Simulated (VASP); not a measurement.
# MgSe (F-43m) in VASP: notebook, part 2 of 2

VASP 6.6.1. The steps go on from the part before.

### Step 3. Single point, PBEsol

This run uses another cell than the first one, of 26.16 Å³/atom.

INCAR

```
PREC = Accurate
ENCUT = 600
EDIFF = 1E-6
ISMEAR = 0
SIGMA = 0.02
LREAL = F
LASPH = T
NELM = 120
ALGO = Normal
ISIF = 2
LWAVE = F
LCHARG = F
GGA = PS
NBANDS = 11
GGA_COMPAT = F
```

KPOINTS

```
Automatic mesh
0
Gamma
  8 8 8
```

POSCAR

```
MgSe
1.0
    0.0000000000      2.9684991963      2.9684991963
    2.9684991963      0.0000000000      2.9684991963
    2.9684991963      2.9684991963      0.0000000000
Mg Se
1 1
Direct
    0.0000000000      0.0000000000      0.0000000000
    0.2500000000      0.2500000000      0.2500000000
```

Potentials or basis: VASP PAW PBE potentials, release 64 (Mg, Se).

The run is started by

```bash
$ cat potpaw_PBE.64/Mg/POTCAR potpaw_PBE.64/Se/POTCAR > POTCAR
$ mpirun -np 1 vasp_std > vasp.out
```

OUTCAR:

```text
PREC = Accurate
   ENCUT = 600
   EDIFF = 1E-6
   ISMEAR = 0
   LREAL = F
   LASPH = T
   NELM = 120
   ISIF = 2
   GGA = PS

 ion  position               nearest neighbor table
   1  0.000  0.000  0.000-   2 2.57   2 2.57   2 2.57   2 2.57
   2  0.250  0.250  0.250-   1 2.57   1 2.57   1 2.57   1 2.57

  LATTYP: Found a face centered cubic cell.
 ALAT       =     5.9369983926

  Lattice vectors:

 A1 = (   0.0000000000,   2.9684991963,   2.9684991963)
 A2 = (   2.9684991963,   0.0000000000,   2.9684991963)
 A3 = (   2.9684991963,   2.9684991963,   0.0000000000)

Analysis of symmetry for initial positions (statically):
=====================================================================
 Subroutine PRICEL returns:
 Original cell was already a primitive cell.

 Routine SETGRP: Setting up the symmetry group for a
 face centered cubic supercell.

 Subroutine GETGRP returns: Found 24 space group operations
 (whereof 24 operations were pure point group operations)
 out of a pool of 48 trial point group operations.

The static configuration has the point symmetry T_d .

Analysis of symmetry for dynamics (positions and initial velocities):
[... 174 lines left out ...]
      6       7.6787      0.00000
      7       7.6787      0.00000
      8       7.6787      0.00000
      9      10.8685      0.00000
     10      10.8685      0.00000
     11      12.1800      0.00000
[... 309 lines left out ...]
 k-point    24 :      -0.3750    0.2500    0.1250
  band No.  band energies     occupation
      1     -10.3698      2.00000
      2      -2.3168      2.00000
      3      -0.8069      2.00000
      4      -0.1097      2.00000
      5       5.9555      0.00000
      6       6.3328      0.00000
      7       8.6515      0.00000
      8       8.8729      0.00000
      9      10.8097      0.00000
     10      12.4267      0.00000
     11      14.0025      0.00000

 [... further k-points ...]

------------------------ aborting loop because EDIFF is reached ----------------------------------------

  FORCE on cell =-STRESS in cart. coord.  units (eV):
  Direction    XX          YY          ZZ          XY          YZ          ZX
  --------------------------------------------------------------------------------------
  -------------------------------------------------------------------------------------
  Total       -0.0001300     -0.0001300     -0.0001300     -0.0000000     -0.0000000     -0.0000000
  in kB       -0.0039805     -0.0039805     -0.0039805     -0.0000000     -0.0000000     -0.0000000
  external PRESSURE =      -0.0039805 kB  Pullay stress =       0.0000000 kB

 VOLUME and BASIS-vectors are now :
 -----------------------------------------------------------------------------
  energy-cutoff  :      600.00
  volume of cell :       52.32
      direct lattice vectors                 reciprocal lattice vectors
     0.000000000  2.968499196  2.968499196    -0.168435282  0.168435282  0.168435282
     2.968499196  0.000000000  2.968499196     0.168435282 -0.168435282  0.168435282
     2.968499196  2.968499196  0.000000000     0.168435282  0.168435282 -0.168435282

 POSITION                                       TOTAL-FORCE (eV/Angst)
 -----------------------------------------------------------------------------------
      0.00000      0.00000      0.00000         0.000000      0.000000      0.000000
      1.48425      1.48425      1.48425        -0.000000     -0.000000     -0.000000
 -----------------------------------------------------------------------------------
    total drift:                                0.000000      0.000000      0.000000

  FREE ENERGIE OF THE ION-ELECTRON SYSTEM (eV)
  ---------------------------------------------------
  free  energy   TOTEN  =        -8.0060460166 eV

  energy  without entropy=       -8.0060460166  energy(sigma->0) =       -8.00604602
```

stdout:

```text
POSCAR found type information on POSCAR MgSe
 POSCAR found :  2 types and       2 ions
 scaLAPACK will be used
 -----------------------------------------------------------------------------
|                                                                             |
|                                                                             |
|     You enforced a specific xc type in the INCAR file but a different       |
|     I HOPE YOU KNOW WHAT YOU ARE DOING!                                     |
|                                                                             |
 -----------------------------------------------------------------------------

 LDA part: xc-table for (Slater+PW92), standard interpolation
 POSCAR, INCAR and KPOINTS ok, starting setup
 FFT: planning ... GRIDC
 FFT: planning ... GRID_SOFT
 FFT: planning ... GRID
 WAVECAR not read
 entering main loop
```

Wall time 13 s (1 thread of AMD EPYC 9R45 (Zen 5), shared host); peak memory 0.18 GiB.

What came out:

| Property | Result |
| --- | --- |
| Free energy | -8.0060 eV |
| Pressure | 0.0 GPa |
| Band gap on the k mesh | 2.52 eV |

Caveat: the PAW data sets were made with another functional, which shifts forces and pressure a little.

### Step 4. Single point, PBEsol

This run uses another cell than the first one, of 26.16 Å³/atom.

INCAR

```
SYSTEM = MgSe
PREC     = Accurate       ! precision mode
ENCUT    = 600            ! plane-wave cutoff, eV
EDIFF    = 1E-6           ! SCF threshold, eV
ISMEAR   = 0              ! smearing method
SIGMA    = 0.02           ! smearing width, eV
LREAL    = .FALSE.        ! projectors in reciprocal space
LASPH    = .TRUE.         ! aspherical terms in the spheres
NELM     = 120            ! most SCF steps
ALGO     = Normal         ! electronic algorithm
ISIF     = 2              ! what is computed and relaxed
LWAVE    = .FALSE.        ! write WAVECAR
LCHARG   = .FALSE.        ! write CHGCAR
GGA      = PS             ! functional
NBANDS   = 11             ! bands
GGA_COMPAT= .FALSE.
```

KPOINTS

```
regular mesh
0
G
  8 8 8
  0 0 0
```

POSCAR is that of step 3.

The run is started by

```bash
$ cat potpaw_PBE.64/Mg/POTCAR potpaw_PBE.64/Se/POTCAR > POTCAR
$ mpirun -np 1 vasp_std > vasp.out
```

Wall time 14 s (1 thread of AMD EPYC 9R45 (Zen 5), shared host); peak memory 0.18 GiB.

The run converged. Its results:

```
Free energy            : -8.0060 eV
Pressure               : 0.0 GPa
Band gap on the k mesh : 2.52 eV
```

Levels at points of the mesh, in eV from the valence-band top:
```tsv
k point	band 1	band 2	band 3	band 4	band 5	band 6	band 7	band 8
(0.00, 0.00, 0.00)	-11.64	0.00	0.00	0.00	2.52	7.07	7.07	7.07
(0.50, 0.00, 0.00)	-11.07	-3.26	-0.37	-0.37	4.14	6.86	6.86	8.03
(0.50, 0.50, 0.00)	-10.89	-2.98	-1.13	-1.13	3.28	4.82	10.64	11.20
```

Caveat: the PAW data sets were made with another functional, which shifts forces and pressure a little.
